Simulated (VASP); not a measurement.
Write the native input for VASP 6.6.1 that does the following.

| Item | Value |
| --- | --- |
| Task | single point |
| Functional | r2SCAN |
| Potentials or basis | VASP PAW PBE potentials, release 64 (In_d, Se) |
| Cutoff | 550 eV |
| k mesh | 2 × 3 × 1, shifted |
| Occupations | fermi-dirac, width 0.01 eV |
| Spin | no spin polarisation |
| Dipole correction | no |
| Further INCAR settings | ALGO = Normal; EDIFF = 1e-06; NBANDS = 27 |

The system is InSe.

```
In Se
1.0
    -1.98685    3.44132    0.00000
    -3.97370    0.00000    0.00000
    -1.98685    1.14711    8.12982
In Se
2 2
Direct
  0.85431 0.92011 0.33848
  0.03282 0.96988 0.99826
  0.42214 0.35203 0.83711
  0.13304 0.20029 0.49925
```

These files were run (other wordings do the same):

POSCAR

```
InSe
1.0
   -1.9868483300      3.4413222500      0.0000000000
   -3.9736966567      0.0000000000      0.0000000000
   -1.9868483300      1.1471074200      8.1298164600
In Se
2 2
Direct
    0.8543064425      0.9201107834      0.3384820307
    0.0328170115      0.9698765044      0.9982605452
    0.4221432806      0.3520265620      0.8371055392
    0.1330352754      0.2002881602      0.4992458549
```

INCAR.step1

```
SYSTEM = InSe
  PREC = Accurate
  ENCUT = 550
  ISMEAR = -1
  SIGMA = 0.01
  LREAL = .FALSE.
  LASPH = .TRUE.
  NELM = 120
  NBANDS = 27
  GGA = PE
  ALGO = Normal
  EDIFF = 1E-5
  LWAVE = .TRUE.
  LCHARG = .FALSE.
  GGA_COMPAT = .FALSE.
```

INCAR.step2

```
SYSTEM = InSe
  PREC = Accurate
  ENCUT = 550
  EDIFF = 1E-6
  ISMEAR = -1
  SIGMA = 0.01
  LREAL = .FALSE.
  LASPH = .TRUE.
  NELM = 120
  ALGO = Normal
  ISIF = 2
  LWAVE = .FALSE.
  LCHARG = .FALSE.
  METAGGA = R2SCAN
  LMIXTAU = .TRUE.
  NBANDS = 27
  ISTART = 1
  GGA_COMPAT = .FALSE.
```

KPOINTS

```
Automatic mesh
0
Gamma
  2 3 1
  0.25 0.25 0.25
```

Potentials or basis: VASP PAW PBE potentials, release 64 (In_d, Se).

Command:

```bash
$ cat potpaw_PBE.64/In_d/POTCAR potpaw_PBE.64/Se/POTCAR > POTCAR
$ cp INCAR.step1 INCAR
$ mpirun -np 1 vasp_std > vasp.out
$ cp INCAR.step2 INCAR
$ mpirun -np 1 vasp_std > vasp.out
```

Results of the run:

The pressure is 1.5 GPa and the largest force is 0.150 eV/Å. The band gap on the k mesh is 2.67 eV (least direct gap 3.15 eV).

Caveat: the PAW data sets were made with another functional, which shifts forces and pressure a little; spin-orbit coupling is left out, which moves the levels of the heavy elements; a shifted mesh leaves out Γ, where band edges can lie.

It took 2.3 min on 1 thread of Intel Xeon 8481C, with other jobs on the host, peak memory 0.25 GiB.
